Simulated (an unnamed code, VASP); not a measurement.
# One calculation of Zn, two programs

```
Zn
1.0
     3.65449    2.10992    4.30889
    -3.65449    2.10992    4.30889
     0.00000   -4.21984    4.30889
Zn
12
Cartesian
  -1.2679 0.7320 3.3205
  0.0000 -1.4640 3.3205
  1.2679 0.7320 3.3205
  1.2679 -0.7320 9.6061
  -1.2679 -0.7320 9.6061
  0.0000 1.4640 9.6061
  -1.8092 1.0445 5.7085
  0.0000 -2.0891 5.7085
  1.8092 1.0445 5.7085
  1.8092 -1.0445 7.2182
  -1.8092 -1.0445 7.2182
  0.0000 2.0891 7.2182
```

Alike in both runs: functional PBEsol; k mesh 9 × 9 × 9; occupations gaussian, width 0.1 eV; no spin polarisation.

The unnamed code relaxed the structure, and its values are those at the end. VASP's run is a single point on that final structure, the one shown.

```csv
,VASP,unnamed code
version,VASP 6.6.1,unnamed code
potentials or method,"VASP PAW PBE potentials, release 64 (Zn)","scalar-relativistic, plane waves, PAW"
plane-wave cutoff (eV),520,420
valence electrons in the cell,144,144
```

|  | VASP | unnamed code | unnamed code less VASP |
| --- | --- | --- | --- |
| gap on the k mesh at the Fermi level (eV) | none | none | - |
| pressure (GPa) | 0.4 | 0.0 | -0.37 |

VASP's potentials were made for PBE, not for PBEsol. A gap of «none» marks a metal or a gap that the smearing closes. With one functional, cell and mesh, what is left measures potentials, basis and numerics.
